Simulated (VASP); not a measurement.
# BaVO4 (I4_1/amd) in VASP: further runs, part 2 of 2

VASP 6.6.1.

## 3. Relaxation of cell and atoms, PBEsol, target pressure 5 GPa, at which the enthalpy is minimised

This run uses another cell than the first one, of 16.10 Å³/atom.

Contents of INCAR:

```
ALGO = Normal
EDIFF = 1E-6
EDIFFG = -0.01
ENCUT = 600
GGA = PS
IBRION = 2
ISIF = 3
ISMEAR = -1
LASPH = T
LCHARG = F
LREAL = F
LWAVE = F
NELM = 100
NSW = 100
PREC = Accurate
PSTRESS = 50.0
SIGMA = 0.1
```

Contents of KPOINTS:

```
k-points
0
Gamma
  5 5 5
```

Contents of POSCAR:

```
BaVO4
1.0
   -3.8030027500      3.8030027500      3.3388566300
    3.8030027500     -3.8030027500      3.3388566300
    3.8030027500      3.8030027500     -3.3388566300
Ba V O
2 2 8
Direct
    0.8750000000      0.1250000000      0.7500000000
    0.1250000000      0.8750000000      0.2500000000
    0.6250000000      0.3750000000      0.2500000000
    0.3750000000      0.6250000000      0.7500000000
    0.6346000000      0.2067000000      0.4279000000
    0.2067000000      0.2788000000      0.5721000000
    0.2788000000      0.2067000000      0.0721000000
    0.2067000000      0.6346000000      0.9279000000
    0.3654000000      0.7933000000      0.5721000000
    0.7933000000      0.3654000000      0.0721000000
    0.7212000000      0.7933000000      0.9279000000
    0.7933000000      0.7212000000      0.4279000000
```

Potentials or basis: VASP PAW PBE potentials, release 64 (Ba_sv, V_sv, O).

The run is started by

```console
$ cat potpaw_PBE.64/Ba_sv/POTCAR potpaw_PBE.64/V_sv/POTCAR potpaw_PBE.64/O/POTCAR > POTCAR
$ mpirun -np 1 vasp_std > vasp.out
```

OUTCAR:

```text
EDIFF = 1E-6
   EDIFFG = -0.01
   ENCUT = 600
   GGA = PS
   IBRION = 2
   ISIF = 3
   ISMEAR = -1
   LASPH = T
   LREAL = F
   NELM = 100
   NSW = 100
   PREC = Accurate
   PSTRESS = 50.0

 ion  position               nearest neighbor table
   1  0.875  0.125  0.750-   5 2.51   7 2.51  10 2.51  12 2.51   6 2.60  11 2.60   8 2.60   9 2.60
                             4 3.34   4 3.34   2 4.15   2 4.15   2 4.15   2 4.15
   2  0.125  0.875  0.250-   6 2.51   8 2.51   9 2.51  11 2.51   7 2.60   5 2.60  12 2.60  10 2.60
                             3 3.34   3 3.34   1 4.15   1 4.15   1 4.15   1 4.15
   3  0.625  0.375  0.250-   5 1.76   7 1.76  10 1.76  12 1.76   2 3.34   2 3.34
   4  0.375  0.625  0.750-   6 1.76   8 1.76   9 1.76  11 1.76   1 3.34   1 3.34
   5  0.635  0.207  0.428-   3 1.76   1 2.51   2 2.60
   6  0.207  0.279  0.572-   4 1.76   2 2.51   1 2.60
   7  0.279  0.207  0.072-   3 1.76   1 2.51   2 2.60
   8  0.207  0.635  0.928-   4 1.76   2 2.51   1 2.60
   9  0.365  0.793  0.572-   4 1.76   2 2.51   1 2.60
  10  0.793  0.365  0.072-   3 1.76   1 2.51   2 2.60
[... 212 lines left out ...]
  in kB       23.4833682     23.4833682     36.3381372      0.0000000      0.0000000      0.0000000
  external PRESSURE =     -22.2317088 kB  Pullay stress =      50.0000000 kB
[... 2265 lines left out ...]
  energy  without entropy=      -92.1679221613  energy(sigma->0) =      -92.33274898

  enthalpy is  TOTEN    =       -86.5574060405 eV   P V=        5.9401697590

[... ionic steps 4 to 10 ...]

--------------------------------------- Ionic step       11  -------------------------------------------

 number of electron      94.0000003 magnetization

------------------------ aborting loop because EDIFF is reached ----------------------------------------
[... 91 lines left out ...]
--------------------------------------- Ionic step       13  -------------------------------------------

 number of electron      94.0000007 magnetization

 Free energy of the ion-electron system (eV)
  ---------------------------------------------------
  ext. energy  EPLUGINS =         0.00000000
  ---------------------------------------------------
  free energy    TOTEN  =       -93.13857221 eV

  energy without entropy =      -92.76422151  energy(sigma->0) =      -92.95139686

 E-fermi :  -0.4058     XC(G=0):  -9.3599

 val. band max:       -0.4122240460   @ k =   0.2000   0.0000   0.0000
 cond. band min:      -0.4021555782   @ k =  -0.2000   0.4000   0.2000
 fundamental gap:      0.0100684678
 Fermi energy:        -0.4058165593
[... 1103 lines left out ...]
  energy  without entropy=      -92.7642215078  energy(sigma->0) =      -92.95139686

  enthalpy is  TOTEN    =       -86.8365384447 eV   P V=        6.3020337657

 reached required accuracy - stopping structural energy minimisation
```

CONTCAR:

```text
BaVO4
   1.00000000000000
    -3.8339527475874324    3.8339527475874324    3.4345338453525391
     3.8339527475874324   -3.8339527475874324    3.4345338453525391
     3.8339527475874324    3.8339527475874324   -3.4345338453525391
  Ba              V               O
     2     2     8
Direct
     0.8750000000000000    0.1250000000000000    0.7500000000000000
     0.1250000000000000    0.8750000000000000    0.2500000000000000
     0.6250000000000000    0.3750000000000000    0.2500000000000000
     0.3750000000000000    0.6250000000000000    0.7500000000000000
     0.6451822355609477    0.2211450929338107    0.4240371426271370
     0.2211450929338107    0.2971079503066738    0.5759628573728631
     0.2971079503066738    0.2211450929338107    0.0759628573728630
     0.2211450929338107    0.6451822355609477    0.9240371426271369
     0.3548177644390523    0.7788549070661893    0.5759628573728631
     0.7788549070661893    0.3548177644390524    0.0759628573728630
     0.7028920496933264    0.7788549070661893    0.9240371426271369
     0.7788549070661893    0.7028920496933264    0.4240371426271370

  0.00000000E+00  0.00000000E+00  0.00000000E+00
  0.00000000E+00  0.00000000E+00  0.00000000E+00
  0.00000000E+00  0.00000000E+00  0.00000000E+00
  0.00000000E+00  0.00000000E+00  0.00000000E+00
  0.00000000E+00  0.00000000E+00  0.00000000E+00
  0.00000000E+00  0.00000000E+00  0.00000000E+00
  0.00000000E+00  0.00000000E+00  0.00000000E+00
  0.00000000E+00  0.00000000E+00  0.00000000E+00
  0.00000000E+00  0.00000000E+00  0.00000000E+00
  0.00000000E+00  0.00000000E+00  0.00000000E+00
  0.00000000E+00  0.00000000E+00  0.00000000E+00
  0.00000000E+00  0.00000000E+00  0.00000000E+00
```

Wall time 49 min (1 thread of Intel Xeon Platinum 8259CL at 2.50GHz (Skylake/Cascade Lake), shared host); peak memory 0.56 GiB.

What came out:

* Free energy: -93.1386 eV
* Relaxed volume: 16.83 Å³/atom
* Relaxed cell: a = 6.418 Å, b = 6.418 Å, c = 6.418 Å, α = 106.64°, β = 106.64°, γ = 115.30°
* Space group after relaxing (to 0.1 Å): I4_1/amd (No. 141)
* Energy change on relaxing (the run minimises the enthalpy): -91.7 meV/atom
* Ionic steps: 13
* Pressure after relaxing: 5.0 GPa
* Largest force after relaxing: 0.005 eV/Å
* Band gap on the k mesh: zero (bands 47 and 48 overlap by 0.30 eV)

Forces on the atoms (eV/Å):
```
Ba   0.000  0.000  0.000
Ba   0.000  0.000  0.000
V    0.000  0.000  0.000
V    0.000  0.000  0.000
O    0.000  0.005 -0.001
O   -0.005  0.000 -0.001
O    0.000 -0.005 -0.001
O    0.005  0.000 -0.001
O    0.000 -0.005  0.001
O   -0.005  0.000  0.001
O    0.000  0.005  0.001
O    0.005  0.000  0.001
```

Step by step:
```csv
step,energy change (eV),largest force (eV/Å),pressure (GPa),volume (Å³)
1,0.0000,2.4009,2.78,193.16
2,0.6545,3.6425,22.43,186.98
3,-0.4597,0.3552,10.06,190.34
4,-1.0574,0.2287,5.21,201.59
5,-1.0827,0.2295,4.89,202.38
6,-1.0751,0.2286,4.98,202.13
7,-1.0907,0.1692,4.63,202.18
8,-1.0989,0.2584,4.19,202.24
9,-1.0898,0.1658,4.65,201.74
10,-1.0722,0.0402,5.26,201.08
11,-1.0779,0.0319,5.21,201.25
12,-1.0944,0.0072,5.05,201.74
13,-1.1007,0.0050,5.00,201.94
```

Final structure:
```
CELL_PARAMETERS angstrom
-3.83395 3.83395 3.43453
3.83395 -3.83395 3.43453
3.83395 3.83395 -3.43453
ATOMIC_POSITIONS crystal
Ba 0.87500 0.12500 0.75000
Ba 0.12500 0.87500 0.25000
V 0.62500 0.37500 0.25000
V 0.37500 0.62500 0.75000
O 0.64518 0.22115 0.42404
O 0.22115 0.29711 0.57596
O 0.29711 0.22115 0.07596
O 0.22115 0.64518 0.92404
O 0.35482 0.77885 0.57596
O 0.77885 0.35482 0.07596
O 0.70289 0.77885 0.92404
O 0.77885 0.70289 0.42404
```

Caveat: the cell is relaxed towards a set pressure, so the run minimises the enthalpy, not the energy; the PAW data sets were made with another functional, which shifts forces and pressure a little; spin-orbit coupling is left out, which moves the levels of the heavy elements; the run has no spin polarisation; semilocal functionals often make such compounds metallic where correlation or magnetic order opens a gap, which also shifts bond lengths.

## 4. Single point, PBEsol

This run uses another cell than the first one, of 16.10 Å³/atom.

Contents of INCAR:

```
SYSTEM = BaVO4
PREC = Accurate
ENCUT = 910
EDIFF = 1E-6
ISMEAR = -1
SIGMA = 0.1
LREAL = .False.
LASPH = .True.
NELM = 120
ALGO = Normal
ISIF = 2
LWAVE = .False.
LCHARG = .False.
GGA = PS
NBANDS = 59
GGA_COMPAT = .False.
```

Contents of KPOINTS:

```
Automatic mesh
0
Gamma
  7 7 7
  0 0 0
```

POSCAR is that of step 3.

Potentials or basis: VASP PAW PBE potentials, release 64 (Ba_sv, V_sv, O_h).

The run is started by

```console
$ cat potpaw_PBE.64/Ba_sv/POTCAR potpaw_PBE.64/V_sv/POTCAR potpaw_PBE.64/O_h/POTCAR > POTCAR
$ mpirun -np 1 vasp_std > vasp.out
```

Wall time 30 min (1 thread of AMD EPYC 7R13 (Zen 3), shared host); peak memory 1.1 GiB.

The run converged. Its results:

```
Free energy            : -92.1271 eV
Pressure               : 2.5 GPa
Largest force          : 2.448 eV/Å
Band gap on the k mesh : zero (bands 47 and 48 overlap by 0.39 eV)
```

Forces on the atoms (eV/Å):
```
Ba   0.000  0.000  0.000
Ba   0.000  0.000  0.000
V    0.000  0.000  0.000
V    0.000  0.000  0.000
O    0.000 -1.757  1.706
O    1.757  0.000  1.706
O    0.000  1.757  1.706
O   -1.757  0.000  1.706
O    0.000  1.757 -1.706
O    1.757  0.000 -1.706
O    0.000 -1.757 -1.706
O   -1.757  0.000 -1.706
```

Stress tensor (GPa, compression positive):
```
2.11 0.00 0.00
0.00 2.11 0.00
0.00 0.00 3.28
```

Levels at points of the mesh, in eV from the Fermi level:
| k point | band 43 | band 44 | band 45 | band 46 | band 47 | band 48 | band 49 | band 50 | band 51 | band 52 |
| --- | --- | --- | --- | --- | --- | --- | --- | --- | --- | --- |
| (0.00, 0.00, 0.00) | -0.33 | -0.22 | -0.22 | -0.01 | 0.00 | 0.00 | 3.18 | 3.76 | 3.80 | 3.82 |

Caveat: the cutoff is under 1.25 times the usual one of these potentials, so pressure, stress and relaxed cells hold a basis-set (Pulay) error; the PAW data sets were made with another functional, which shifts forces and pressure a little; spin-orbit coupling is left out, which moves the levels of the heavy elements; the run has no spin polarisation; semilocal functionals often make such compounds metallic where correlation or magnetic order opens a gap, which also shifts bond lengths.

## 5. Summary

| task | potentials or basis | cell | k mesh | cutoff (eV) | gap on the mesh (eV) | pressure (GPa) | largest force (eV/Å) |
| --- | --- | --- | --- | --- | --- | --- | --- |
| single point | VASP PAW PBE potentials, release 64 (Ba_sv, V_sv, O) | a = 6.383 Å, angles 106.7, 106.7, 115.2°, 12 atoms, atomic positions A | 5 × 5 × 5 | 520 | none | 6.5 | 0.05 |
| relaxation of cell and atoms | VASP PAW PBE potentials, release 64 (Ba_sv, V_sv, O) | relaxed to 5 GPa from a = 6.330 Å, angles 106.2, 106.2, 116.3°, 12 atoms, atomic positions B | 5 × 5 × 5 | 600 | none | 5.0 | - |
| single point | VASP PAW PBE potentials, release 64 (Ba_sv, V_sv, O_h) | a = 6.330 Å, angles 106.2, 106.2, 116.3°, 12 atoms, atomic positions B | 7 × 7 × 7 | 910 | none | 2.5 | 2.45 |

Alike in all rows: level PBEsol; no spin polarisation; smearing fermi-dirac 0.1 eV.

Caveats: the PAW data sets were made with another functional, which shifts forces and pressure a little; spin-orbit coupling is left out, which moves the levels of the heavy elements; the run has no spin polarisation; semilocal functionals often make such compounds metallic where correlation or magnetic order opens a gap, which also shifts bond lengths; the cell stands under pressure (at least some runs); the cell is relaxed towards a set pressure, so the run minimises the enthalpy, not the energy (at least some runs); the cutoff is under 1.25 times the usual one of these potentials, so pressure, stress and relaxed cells hold a basis-set (Pulay) error (at least some runs).

Total energies depend on the potentials used, so only differences within one code and one set of settings carry meaning.
